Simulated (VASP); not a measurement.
Write the native input for VASP 6.6.1 that does the following.

```
Task                   : single point
Functional             : PBE
Potentials or basis    : VASP PAW PBE potentials, release 64 (Sn_d)
Cutoff                 : 520 eV
k mesh                 : 8 × 8 × 1
Occupations            : gaussian, width 0.1 eV
Spin                   : no spin polarisation
Dipole correction      : yes
Further INCAR settings : ALGO = Normal; EDIFF = 1e-07; NBANDS = 73
```

The structure of Sn lies in POSCAR:

```
Sn
1.0
    4.7067117298      0.0000000000      0.0000000000
    0.0000000000      4.7067117298      0.0000000000
    0.0000000000      0.0000000000     28.3125911249
Sn
9
Direct
    0.0000000000      0.5000000000      0.2648998097
    0.0000000000      0.0000000000      0.3236748572
    0.5000000000      0.0000000000      0.3824499048
    0.5000000000      0.5000000000      0.4412249524
    0.0000000000      0.5000000000      0.5000000000
    0.0000000000      0.0000000000      0.5587750476
    0.5000000000      0.0000000000      0.6175500952
    0.5000000000      0.5000000000      0.6763251428
    0.0000000000      0.5000000000      0.7351001903
```

One way to write it, as run:

INCAR

```
SYSTEM = Sn
  ALGO = Normal
  DIPOL = 0.5 0.5 0.500
  EDIFF = 1E-7
  ENCUT = 520
  GGA = PE
  IDIPOL = 3
  ISIF = 2
  ISMEAR = 0
  LASPH = .TRUE.
  LCHARG = .FALSE.
  LDIPOL = .TRUE.
  LREAL = .FALSE.
  LWAVE = .FALSE.
  NBANDS = 73
  NELM = 80
  PREC = Accurate
  SIGMA = 0.1
```

KPOINTS

```
k-points
0
G
  8 8 1
  0 0 0
```

Potentials or basis: VASP PAW PBE potentials, release 64 (Sn_d).

Command:

```console
$ cat potpaw_PBE.64/Sn_d/POTCAR > POTCAR
$ mpirun -np 1 vasp_std > vasp.out
```

It gave:

- Largest force: 0.139 eV/Å
- Band gap on the k mesh: zero (bands 63 and 64 overlap by 0.71 eV)

Caveat: spin-orbit coupling is left out, which moves the levels of the heavy elements.

It took 22 min on 1 thread of Intel(R) Xeon(R) Platinum 8488C (Sapphire Rapids), with other jobs on the host, peak memory 0.82 GiB.
